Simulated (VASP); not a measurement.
Runs of VASP 6.6.1 on HfSi (zincblende type). The structure is that of space group F-43m (No. 216), or close to it. The cells are those of the table. 

```tsv
task	cell	cutoff (eV)	gap on the mesh (eV)	pressure (GPa)
electric field gradients	a = 4.284 Å, angles 60.0°, 2 atoms	400	0.10	-0.2
single point	a = 4.312 Å, angles 60.0°, 2 atoms	500	0.14	(a)
electric field gradients	a = 4.340 Å, angles 60.0°, 2 atoms	400	0.18	(c)
electric field gradients	a = 4.226 Å, angles 60.0°, 2 atoms	400	0.02	(b)
```

Alike in all rows: level PBE; potentials or basis VASP PAW PBE potentials, release 64 (Hf_pv, Si); no spin polarisation; k mesh 12 × 12 × 12; smearing fermi-dirac 0.05 eV.

Question: Fill in the values left out.

Answer: (a) -1.4; (b) 2.7; (c) -2.5.

Caveats: spin-orbit coupling is left out, which moves the levels of the heavy elements.

A k mesh can miss the band edges, and the runs leave out spin-orbit coupling on Hf.

Timing: 4 timed runs behind this (inputs of 2 atoms) needed 16 to 65 s of wall time each, on one MPI rank of Intel Xeon (Emerald Rapids) or Intel Xeon 8481C. Among them: PBE single point, 43 s. Launch command: `mpirun -np 1 vasp_std > vasp.out`. The hosts were shared, so the times are rough.
